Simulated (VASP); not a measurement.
# CoSn (P6/mmm) in VASP: notebook, part 2 of 3

VASP 6.6.1. The steps go on from the part before.

## 3. Single point, PBEsol (17.38 Å³/atom)

INCAR reads:

```
  PREC = Accurate
  ENCUT = 520
  EDIFF = 1E-6
  ISMEAR = 0
  SIGMA = 0.1
  LREAL = False
  LASPH = True
  NELM = 60
  ALGO = Fast
  ISIF = 2
  LWAVE = False
  LCHARG = False
  GGA = PS
  NBANDS = 44
```

KPOINTS reads:

```
Automatic mesh
0
Gamma
  12 12 8
```

POSCAR reads:

```
CoSn
1.0
    5.3220891792      0.0000000000      0.0000000000
   -2.6610445896      4.6090644304      0.0000000000
    0.0000000000      0.0000000000      4.2502273858
Co Sn
3 3
Direct
    0.0000000000      0.5000000000      0.0000000000
    0.5000000000      0.5000000000      0.0000000000
    0.5000000000      0.0000000000      0.0000000000
    0.6666666667      0.3333333333      0.5000000000
    0.3333333333      0.6666666667      0.5000000000
    0.0000000000      0.0000000000      0.0000000000
```

Potentials or basis: VASP PAW PBE potentials, release 64 (Co, Sn_d).

On the command line:

```bash
> cat potpaw_PBE.64/Co/POTCAR potpaw_PBE.64/Sn_d/POTCAR > POTCAR
> mpirun -np 1 vasp_std > vasp.out
```

OUTCAR:

```text
PREC = Accurate
   ENCUT = 520
   EDIFF = 1E-6
   ISMEAR = 0
   LREAL = False
   LASPH = True
   NELM = 60
   ISIF = 2
   GGA = PS

 ion  position               nearest neighbor table
   1  0.000  0.500  0.000-   4 2.62   5 2.62   4 2.62   5 2.62   2 2.66   2 2.66   6 2.66   6 2.66
                             3 2.66   3 2.66
   2  0.500  0.500  0.000-   4 2.62   5 2.62   4 2.62   5 2.62   1 2.66   1 2.66   6 2.66   3 2.66
                             3 2.66   6 2.66
   3  0.500  0.000  0.000-   4 2.62   5 2.62   4 2.62   5 2.62   6 2.66   6 2.66   1 2.66   2 2.66
                             2 2.66   1 2.66
   4  0.667  0.333  0.500-   1 2.62   1 2.62   3 2.62   3 2.62   2 2.62   2 2.62   5 3.07   5 3.07
                             5 3.07   6 3.74   6 3.74   6 3.74   6 3.74   6 3.74   6 3.74
   5  0.333  0.667  0.500-   1 2.62   1 2.62   3 2.62   3 2.62   2 2.62   2 2.62   4 3.07   4 3.07
                             4 3.07   6 3.74   6 3.74   6 3.74   6 3.74   6 3.74   6 3.74
   6  0.000  0.000  0.000-   3 2.66   3 2.66   1 2.66   1 2.66   2 2.66   2 2.66   5 3.74   4 3.74
                             5 3.74   4 3.74   4 3.74   5 3.74   5 3.74   4 3.74   5 3.74   5 3.74

  LATTYP: Found a hexagonal cell.
 ALAT       =     5.3220891792
 C/A-ratio  =     0.7986013091

  Lattice vectors:

 A1 = (   5.3220891792,   0.0000000000,   0.0000000000)
 A2 = (  -2.6610445896,   4.6090644304,   0.0000000000)
 A3 = (   0.0000000000,   0.0000000000,   4.2502273858)

Analysis of symmetry for initial positions (statically):
=====================================================================
 Subroutine PRICEL returns:
 Original cell was already a primitive cell.

 Routine SETGRP: Setting up the symmetry group for a
 hexagonal supercell.

 Subroutine GETGRP returns: Found 24 space group operations
 (whereof 24 operations were pure point group operations)
 out of a pool of 24 trial point group operations.

The static configuration has the point symmetry D_6h.

Analysis of symmetry for dynamics (positions and initial velocities):
=====================================================================
 Subroutine PRICEL returns:
 Original cell was already a primitive cell.

 Routine SETGRP: Setting up the symmetry group for a
 hexagonal supercell.

 Subroutine GETGRP returns: Found 24 space group operations
 (whereof 24 operations were pure point group operations)
 out of a pool of 24 trial point group operations.

The dynamic configuration has the point symmetry D_6h.

 Subroutine INISYM returns: Found 24 space group operations
 (whereof 24 operations are pure point group operations),
 and found     1 'primitive' translations

----------------------------------------------------------------------------------------

                                     Primitive cell

  volume of cell :     104.2574

  direct lattice vectors                    reciprocal lattice vectors
     5.322089179  0.000000000  0.000000000     0.187896137  0.108481886  0.000000000
    -2.661044590  4.609064430  0.000000000     0.000000000  0.216963771  0.000000000
     0.000000000  0.000000000  4.250227386     0.000000000  0.000000000  0.235281529

  length of vectors
     5.322089179  5.322089179  4.250227386     0.216963771  0.216963771  0.235281529

  position of ions in fractional coordinates (direct lattice)
     0.000000000  0.500000000  0.000000000
     0.500000000  0.500000000  0.000000000
[... 42 lines left out ...]
  0.000000  0.000000  0.000000      1.000000
  0.083333 -0.000000  0.000000      6.000000
  0.166667  0.000000  0.000000      6.000000
  0.250000  0.000000  0.000000      6.000000
  0.333333  0.000000  0.000000      6.000000
  0.416667  0.000000  0.000000      6.000000
[... 16 lines left out ...]
  0.250000  0.000000  0.125000     12.000000
  0.333333  0.000000  0.125000     12.000000
 [... further k-points ...]
   k-points           NKPTS =     95   k-points in BZ     NKDIM =     95   number of bands    NBANDS=     44
   number of dos      NEDOS =    301   number of ions     NIONS =      6
   total plane-waves  NPLWV =  51200
   dimension x,y,z NGX =    40 NGY =   40 NGZ =   32
   dimension x,y,z NGXF=    80 NGYF=   80 NGZF=   64
   ions per type =               3   3
   NGX,Y,Z   is equivalent  to a cutoff of  12.49, 12.49, 12.52 a.u.
   NGXF,Y,Z  is equivalent  to a cutoff of  24.99, 24.99, 25.03 a.u.
 SYSTEM =  unknown system
   PREC   = accura    normal or accurate (medium, high low for compatibility)
   ISTART =      0    job   : 0-new  1-cont  2-samecut
   ICHARG =      2    charge: 1-file 2-atom 10-const
   ISPIN  =      1    spin polarized calculation?
   LNONCOLLINEAR =      F non collinear calculations
   LSORBIT =      F    spin-orbit coupling
   LASPH  =      T    aspherical Exc in radial PAW
   ENCUT  =  520.0 eV  38.22 Ry    6.18 a.u.   9.90  9.90  7.90*2*pi/ulx,y,z
   NELM   =     60;   NELMIN=  2; NELMDL= -5     # of ELM steps
   EDIFF  = 0.1E-05   stopping-criterion for ELM
   LREAL  =      F    real-space projection
   EDIFFG = 0.1E-04   stopping-criterion for IOM
   NSW    =      0    number of steps for IOM
   IBRION =     -1    ionic relax: 0-MD 1-quasi-New 2-CG
   NFREE  =      0    steps in history (QN), initial steepest desc. (CG)
   ISIF   =      2    stress and relaxation
   ISYM   =      2    0-nonsym 1-usesym 2-fastsym
   POTIM  = 0.5000    time-step for ionic-motion
   TEBEG  =    0.0;   TEEND  =   0.0 temperature during run
   PSTRESS=    0.0 pullay stress
   NELECT =      69.0000    total number of electrons
   NUPDOWN=      -1.0000    fix difference up-down
   EMIN   =  10.00;   EMAX   =-10.00  energy-range for DOS
   EFERMI =   0.00;   METHOD = LEGACY
   ISMEAR =     0;   SIGMA  =   0.10  broadening in eV -4-tet -1-fermi 0-gaus
   EFERMI_NEDOS =   21; number of points for ismear=-14 and -15
   IALGO  =     68    algorithm
   IMIX   =      4    mixing-type and parameters
     AMIX     =   0.40;   BMIX     =  1.00
     AMIX_MAG =   1.60;   BMIX_MAG =  1.00
  volume/ion in A,a.u.               =      17.38       117.26
  Fermi-wavevector in a.u.,A,eV,Ry     =   1.426666  2.696007 27.692951  2.035374
  Thomas-Fermi vector in A             =   2.546918
   LORBIT       =      0    0 simple, 1 ext, 2 COOP (PROOUT), +10 PAW based schemes
   GGA     = PS    functional components
   LHFCALC =     F    Hartree Fock is set to
   AEXX    =    0.0000 exact exchange contribution
   IVDW    =     0    specifies the selected vdW correction
   LEPSILON=     F    determine dielectric tensor
   LRPA    =     F    only Hartree local field effects (RPA)
 non-spin polarized calculation
 RMM-DIIS sequential band-by-band and
 Gauss-broadening in eV      SIGMA  =   0.10
  energy-cutoff  :      520.00
  volume of cell :      104.26
 maximum number of plane-waves:      2838
 NGX is ok and might be reduce to    40
   NGX = 19   NGY = 19   NGZ = 15

 number of electron      69.0000014 magnetization

 Free energy of the ion-electron system (eV)
  ---------------------------------------------------
  ext. energy  EPLUGINS =         0.00000000
  ---------------------------------------------------
  free energy    TOTEN  =       -36.83727970 eV

  energy without entropy =      -36.82390850  energy(sigma->0) =      -36.83059410

 E-fermi :   9.3783     XC(G=0): -11.7871

 val. band max:        9.3595804761   @ k =   0.3333   0.0000   0.1250
 cond. band min:       9.4084986623   @ k =   0.2500   0.0000   0.0000
 fundamental gap:      0.0489181863
 Fermi energy:         9.3782731007

 k-point     1 :       0.0000    0.0000    0.0000
  band No.  band energies     occupation
      1     -11.9926      2.00000
      2     -11.8824      2.00000
      3     -11.8824      2.00000
      4     -11.8507      2.00000
      5     -11.8507      2.00000
      6     -11.7539      2.00000
[... 1117 lines left out ...]
     43      14.1251      0.00000
     44      15.7907      0.00000

 [... further k-points ...]
[... 5 lines left out ...]
  --------------------------------------------------------------------------------------
  -------------------------------------------------------------------------------------
  Total       -4.7954843     -4.7954843     -4.8569595      0.0000000      0.0000000     -0.0000000
  in kB      -73.6946502    -73.6946502    -74.6393719      0.0000000      0.0000000     -0.0000000
  external PRESSURE =     -74.0095574 kB  Pullay stress =       0.0000000 kB

 VOLUME and BASIS-vectors are now :
 -----------------------------------------------------------------------------
  energy-cutoff  :      520.00
  volume of cell :      104.26
      direct lattice vectors                 reciprocal lattice vectors
     5.322089179  0.000000000  0.000000000     0.187896137  0.108481886  0.000000000
    -2.661044590  4.609064430  0.000000000     0.000000000  0.216963771  0.000000000
     0.000000000  0.000000000  4.250227386     0.000000000  0.000000000  0.235281529

 POSITION                                       TOTAL-FORCE (eV/Angst)
 -----------------------------------------------------------------------------------
     -1.33052      2.30453      0.00000         0.000000      0.000000      0.000000
      1.33052      2.30453      0.00000         0.000000      0.000000      0.000000
      2.66104      0.00000      0.00000         0.000000      0.000000      0.000000
      2.66104      1.53635      2.12511        -0.000000     -0.000000     -0.000000
     -0.00000      3.07271      2.12511        -0.000000      0.000000      0.000000
      0.00000      0.00000      0.00000         0.000000      0.000000      0.000000
 -----------------------------------------------------------------------------------
    total drift:                               -0.000000      0.000000     -0.000000

  FREE ENERGIE OF THE ION-ELECTRON SYSTEM (eV)
  ---------------------------------------------------
  free  energy   TOTEN  =       -36.8372797035 eV

  energy  without entropy=      -36.8239085026  energy(sigma->0) =      -36.83059410
```

Wall time 3.4 min (1 thread of Intel Xeon 6975P-C (Granite Rapids), shared host); peak memory 0.46 GiB.

Results:

- Free energy: -36.8373 eV
- Pressure: -7.4 GPa
- Band gap on the k mesh: zero (an odd number of electrons rules out a gap without spin polarisation)

Caveat: the cell stands under tension; the PAW data sets were made with another functional, which shifts forces and pressure a little; spin-orbit coupling is left out, which moves the levels of the heavy elements; the run has no spin polarisation. Spin polarisation is off, so any magnetic state and its effect on volume and gap are missing.

## 4. Single point, PBEsol (18.03 Å³/atom)

This run uses another cell than the first one, of 18.03 Å³/atom.

INCAR reads:

```
SYSTEM = CoSn
PREC = Accurate
ENCUT = 520
EDIFF = 1E-7
ISMEAR = 0
SIGMA = 0.1
LREAL = .FALSE.
LASPH = .TRUE.
NELM = 60
ALGO = Fast
ISIF = 2
LWAVE = .FALSE.
LCHARG = .FALSE.
GGA = PS
NBANDS = 44
```

KPOINTS reads:

```
regular mesh
0
G
  12 12 8
  0 0 0
```

POSCAR, as its differences from that of step 3:

```diff
@@ -2,5 +2,5 @@
 1.0
-    5.3220891792      0.0000000000      0.0000000000
-   -2.6610445896      4.6090644304      0.0000000000
-    0.0000000000      0.0000000000      4.2502273858
+    5.3882088491      0.0000000000      0.0000000000
+   -2.6941044245      4.6663257442      0.0000000000
+    0.0000000000      0.0000000000      4.3030306407
 Co Sn
```

On the command line:

```bash
> cat potpaw_PBE.64/Co/POTCAR potpaw_PBE.64/Sn_d/POTCAR > POTCAR
> mpirun -np 1 vasp_std > vasp.out
```

Run time: 4.1 min. Hardware: 1 thread of Intel Xeon 6975P-C (Granite Rapids), shared host; peak memory 0.47 GiB.

It converged, with:

```yaml
Free_energy: -36.6099 eV
Pressure: -11.1 GPa
Band_gap_on_the_k_mesh: zero (an odd number of electrons rules out a gap without spin polarisation)
```

Stress tensor (GPa, compression positive):
```
-11.02   0.00   0.00
  0.00 -11.02   0.00
  0.00   0.00 -11.12
```

Levels at points of the mesh, in eV from the Fermi level:
| k point | band 32 | band 33 | band 34 | band 35 | band 36 | band 37 |
| --- | --- | --- | --- | --- | --- | --- |
| (0.00, 0.00, 0.00) | -0.38 | -0.36 | -0.36 | 0.45 | 0.48 | 1.25 |
| (0.50, 0.00, 0.00) | -0.37 | -0.37 | 0.66 | 0.96 | 1.46 | 1.71 |
| (0.00, 0.00, 0.50) | -0.44 | -0.44 | -0.43 | -0.35 | -0.35 | -0.11 |
| (0.50, 0.00, 0.50) | -0.63 | -0.43 | -0.37 | -0.36 | -0.14 | 0.42 |

Caveat: the cell stands under tension; the PAW data sets were made with another functional, which shifts forces and pressure a little; spin-orbit coupling is left out, which moves the levels of the heavy elements; the run has no spin polarisation. Spin polarisation is off, so any magnetic state and its effect on volume and gap are missing.

## 5. Single point, PBEsol (15.41 Å³/atom)

This run uses another cell than the first one, of 15.41 Å³/atom.

INCAR reads:

```
SYSTEM = CoSn
PREC = Accurate ; ENCUT = 520
EDIFF = 1E-6 ; ISMEAR = 0
SIGMA = 0.1 ; LREAL = .FALSE.
LASPH = .TRUE. ; NELM = 60
ALGO = Fast ; ISIF = 2
LWAVE = .FALSE. ; LCHARG = .FALSE.
GGA = PS ; NBANDS = 44
```

KPOINTS is that of step 4.

POSCAR, as its differences from that of step 4:

```diff
@@ -2,5 +2,5 @@
 1.0
-    5.3882088491      0.0000000000      0.0000000000
-   -2.6941044245      4.6663257442      0.0000000000
-    0.0000000000      0.0000000000      4.3030306407
+    5.1131611135      0.0000000000      0.0000000000
+   -2.5565805568      4.4281274179      0.0000000000
+    0.0000000000      0.0000000000      4.0833771524
 Co Sn
```

On the command line:

```bash
> cat potpaw_PBE.64/Co/POTCAR potpaw_PBE.64/Sn_d/POTCAR > POTCAR
> mpirun -np 1 vasp_std > vasp.out
```

It took 11 min on 1 thread of Intel Xeon 8259CL, shared host; peak memory 0.43 GiB.

The run converged. Its results:

| Quantity | Value |
| --- | --- |
| Free energy | -36.8000 eV |
| Pressure | 10.4 GPa |
| Band gap on the k mesh | zero (an odd number of electrons rules out a gap without spin polarisation) |

Stress tensor (GPa, compression positive):
```
10.42  0.00  0.00
 0.00 10.42  0.00
 0.00  0.00 10.32
```

Levels at points of the mesh, in eV from the Fermi level:
```csv
k point,band 31,band 32,band 33,band 34,band 35,band 36,band 37,band 38
"(0.00, 0.00, 0.00)",-0.46,-0.46,-0.43,-0.43,0.60,0.85,1.57,1.57
"(0.50, 0.00, 0.00)",-0.69,-0.47,-0.45,0.82,1.14,1.99,2.00,3.04
"(0.00, 0.00, 0.50)",-1.03,-0.56,-0.54,-0.54,-0.41,-0.41,-0.23,0.60
"(0.50, 0.00, 0.50)",-1.05,-0.74,-0.54,-0.47,-0.44,-0.08,0.46,1.44
```

Caveat: the cell stands under pressure; the PAW data sets were made with another functional, which shifts forces and pressure a little; spin-orbit coupling is left out, which moves the levels of the heavy elements; the run has no spin polarisation. Spin polarisation is off, so any magnetic state and its effect on volume and gap are missing.

[end of part 2 of 3]
